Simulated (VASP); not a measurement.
Write the native input for VASP 6.6.1 that does the following.

```yaml
Task: single point
Functional: PBE
Potentials_or_basis: VASP PAW PBE potentials, release 64 (In_d, Sb)
Cutoff: 520 eV
k_mesh: 10 × 10 × 10
Occupations: gaussian, width 0.15 eV
Spin: no spin polarisation
Dipole_correction: no
Further_INCAR_settings: ALGO = Normal; EDIFF = 1e-06; NBANDS = 22
```

The structure of InSb3 lies in POSCAR:

```
InSb3
1.0
    4.6637927711      0.0000000000      0.0000000000
    0.0000000000      4.6637927711      0.0000000000
    0.0000000000      0.0000000000      5.2654220385
In Sb
1 3
Direct
    0.0000000000      0.0000000000      0.0000000000
    0.5000000000      0.0000000000      0.5000000000
    0.0000000000      0.5000000000      0.5000000000
    0.5000000000      0.5000000000      0.0000000000
```

These files were run (other wordings do the same):

INCAR

```
SYSTEM = InSb3
ALGO = Normal
EDIFF = 1E-6
ENCUT = 520
GGA = PE
ISIF = 2
ISMEAR = 0
LASPH = .TRUE.
LCHARG = .FALSE.
LREAL = .FALSE.
LWAVE = .FALSE.
NBANDS = 22
NELM = 100
PREC = Accurate
SIGMA = 0.15
```

KPOINTS

```
k-points
0
G
  10 10 10
  0 0 0
```

Potentials or basis: VASP PAW PBE potentials, release 64 (In_d, Sb).

The run is started by

```bash
$ cat potpaw_PBE.64/In_d/POTCAR potpaw_PBE.64/Sb/POTCAR > POTCAR
$ mpirun -np 1 vasp_std > vasp.out
```

It gave:

```yaml
Pressure: -1.3 GPa
Band_gap_on_the_k_mesh: zero (bands 14 and 15 overlap by 3.64 eV)
```

Caveat: spin-orbit coupling is left out, which moves the levels of the heavy elements.

It took 3.7 min on 1 thread of AMD EPYC 7R43 64-Core Processor (Zen 3), on a shared host, peak memory 0.39 GiB.
